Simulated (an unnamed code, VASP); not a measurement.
## Two plane-wave programs on WSe2

```xyz
6
Lattice="3.4178 0.0000 0.0000 -1.7089 2.8324 0.0000 0.0000 0.0000 23.9835" Properties=species:S:1:pos:R:3 pbc="T T T"
W     1.7089    0.9441    3.3013
W     0.0000    1.8883   20.6822
Se    0.0000    1.8883    4.9733
Se    1.7089    0.9441   22.3566
Se    0.0000    1.8883    1.6269
Se    1.7089    0.9441   19.0101
```

Change from the starting cell: strain +0.0450 x Voigt [1, 0, 0, 0, 0, 0], atoms carried along.

Alike in both runs: task single point; functional PBEsol; k mesh 12 × 12 × 2; occupations gaussian, width 0.05 eV; no spin polarisation.

|  | VASP | unnamed code |
| --- | --- | --- |
| version | VASP 6.6.1 | unnamed code |
| potentials or method | VASP PAW PBE potentials, release 64 (W_sv, Se) | scalar-relativistic, plane waves, PAW |
| plane-wave cutoff (eV) | 520 | 420 |
| valence electrons in the cell | 52 | 92 |

The unnamed code gave:

* gap on the k mesh at the Fermi level (eV): 1.32
* least direct gap on the mesh (eV): 1.42
* rms of the force components (eV/Å): 0.242

Task: Estimate VASP's values.

Result: gap on the k mesh at the Fermi level (eV): 1.31; least direct gap on the mesh (eV): 1.41; rms of the force components (eV/Å): 0.223.

VASP's potentials were made for PBE, not for PBEsol. Atom by atom the forces differ by 0.025 eV/Å (rms over components). VASP's potentials hold 52 valence electrons a cell and the unnamed code's 92, so a difference there can come from the potentials and not from the codes.

Neither program's run includes spin-orbit coupling.

Cost of the runs:

- unnamed code: 40 s of wall time on 1 thread of an Arm Neoverse V2, started by `dft run input.yaml --threads 1 --pin off --max-ram 2560MiB --backend cpu --events-out ev --progress --plain --runs-dir out`.

Each time is that of a single run on a shared host, so it is rough. A run may also have computed things that aren't shown. The unnamed code was a development build.
